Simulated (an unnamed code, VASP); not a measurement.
# One calculation of LiHF2, two programs

```
CELL_PARAMETERS angstrom
1.48549 0.85765 4.35019
-1.48549 0.85765 4.35019
0.00000 -1.71530 4.35019
ATOMIC_POSITIONS crystal
Li 0.00000 0.00000 0.00000
H 0.50000 0.50000 0.50000
F 0.41278 0.41278 0.41278
F 0.58722 0.58722 0.58722
```

Change from the starting cell: volume scaled by 0.980, atoms relaxed by PAW.

Alike in both runs: functional PBEsol; k mesh 8 × 8 × 8; no spin polarisation.

The unnamed code relaxed the structure, and its values are those at the end. VASP's run is a single point on that final structure, the one shown.

|  | VASP | unnamed code |
| --- | --- | --- |
| version | VASP 6.6.1 | unnamed code |
| potentials or method | VASP PAW PBE potentials, release 64 (Li_sv, H, F) | PAW with the unnamed code's default frozen-core files, scalar-relativistic |
| plane-wave cutoff (eV) | 520 | 420 |
| occupations | gaussian, width 0.01 eV | fixed |
| valence electrons in the cell | 18 | 18 |

```tsv
	VASP	unnamed code	unnamed code less VASP
gap on the k mesh at the Fermi level (eV)	8.18	8.21	+0.025
rms of the force components (eV/Å)	0.025	0.000	-0.0250
```

VASP's potentials were made for PBE, not for PBEsol. The unnamed code's warnings: stress scf threshold loose.

Noted on VASP's run: the cutoff is under 1.25 times that of the potentials, so the pressure is a little rough.

Time and hardware:

|  | unnamed code | VASP |
| --- | --- | --- |
| wall time | 6 s | not given |
| run on | 1 thread | 1 core |
| processor | Arm Neoverse V1 | virtual AMD Turin |
| launch command | `dft run input.yaml --threads 1 --pin off --max-ram 3072MiB --backend cpu --events-out ev --progress --plain --runs-dir out` | `mpirun -np 1 vasp_std > vasp.out` |

Each run was timed once on a shared host, so it is rough. The unnamed code's time covers its whole relaxation, of 4 steps. The unnamed code was a development build.
